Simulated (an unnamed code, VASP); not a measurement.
**Two plane-wave programs on Na4Hg**

Contents of INCAR:

```
SYSTEM = Na4Hg
PREC = Accurate
ENCUT = 600
EDIFF = 1E-6
ISMEAR = 0
SIGMA = 0.1
LREAL = .FALSE.
LASPH = .TRUE.
NELM = 60
ALGO = Normal
ISIF = 3
LWAVE = .FALSE.
LCHARG = .FALSE.
GGA = PE
IBRION = 2
NSW = 90
EDIFFG = -0.04
```

The input KPOINTS:

```
regular mesh
0
G
  6 6 4
  0 0 0
```

Contents of POSCAR:

```
Na4Hg
1.0
    4.9093951300      0.0000000000      0.0000000000
   -2.4546975700      4.2516609000      0.0000000000
    0.0000000000      0.0000000000      3.9670680800
Na Hg
4 1
Direct
    0.5432225500      0.4567774500      0.5000000000
    0.5432225500      0.0864451100      0.5000000000
    0.9135548900      0.4567774500      0.5000000000
    0.3333333300      0.6666666700      0.5000000000
    0.6666666700      0.3333333300      0.0000000000
```

Input for the unnamed code:

```yaml
crystal:
  lattice:
    - [4.90939513, 0.0, 0.0]
    - [-2.45469757, 4.2516609, 0.0]
    - [0.0, 0.0, 3.96706808]
  atoms:
    - { symbol: Na, position: [0.54322255, 0.45677745, 0.5] }
    - { symbol: Na, position: [0.54322255, 0.08644511, 0.5] }
    - { symbol: Na, position: [0.91355489, 0.45677745, 0.5] }
    - { symbol: Na, position: [0.33333333, 0.66666667, 0.5] }
    - { symbol: Hg, position: [0.66666667, 0.33333333, 0.0] }
basis:
  ecutwfc: 420
kpoints:
  mp_grid: { grid: [6, 6, 4] }
hamiltonian:
  xc: pbe
scf:
  occupations: { method: gaussian, width: 0.1 }
  lower_state_search: "off"
output:
  forces: true
  stress: true
  eigenvalues: true
relax:
  adjacent_minimum: "off"
  f_tol: 0.04
  max_steps: 70
  cell: { stress_tol: 0.4 }
```

Alike in both runs: task relaxation of cell and atoms; functional PBE; k mesh 6 × 6 × 4; occupations gaussian, width 0.1 eV; no spin polarisation.

|  | VASP | unnamed code |
| --- | --- | --- |
| version | VASP 6.6.1 | unnamed code |
| potentials or method | VASP PAW PBE potentials, release 64 (Na_pv, Hg) | scalar-relativistic, plane waves, PAW |
| plane-wave cutoff (eV) | 600 | 420 |
| valence electrons in the cell | 40 | 56 |

VASP gave:

* gap on the k mesh at the Fermi level, each at its own relaxed structure (eV): none
* relaxed volume (Å³/atom): 55.77
* relaxed length of the cell vector where the two differ most in proportion (Å): 7.875

Which values does the unnamed code return?

gap on the k mesh at the Fermi level, each at its own relaxed structure (eV): none; relaxed volume (Å³/atom): 69.53; relaxed length of the cell vector where the two differ most in proportion (Å): 8.780.

A gap of «none» marks a metal or a gap that the smearing closes. One of these differences is far larger than is usual between the two programs; its cause wasn't traced. VASP's potentials hold 40 valence electrons a cell and the unnamed code's 56, so a difference there can come from the potentials and not from the codes.

The k mesh is coarse, so the values compare programs but aren't converged. Neither program's run includes spin-orbit coupling. Noted on VASP's run: the volume moved by over 15 %.

Time and hardware:

|  | unnamed code | VASP |
| --- | --- | --- |
| wall time | 117 s | not given |
| run on | 1 thread | 1 core |
| processor | Intel Xeon 6975P-C (Granite Rapids) | AMD EPYC 9R45 (Zen 5) |
| launch command | `dft run input.yaml --threads 1 --pin off --max-ram 2560MiB --backend cpu --events-out ev --progress --plain --runs-dir out` | `mpirun -np 1 vasp_std > vasp.out` |

Each run was timed once on a host shared with other jobs, which can slow it. The unnamed code's time covers its whole relaxation, of 22 steps. The unnamed code was a development build.
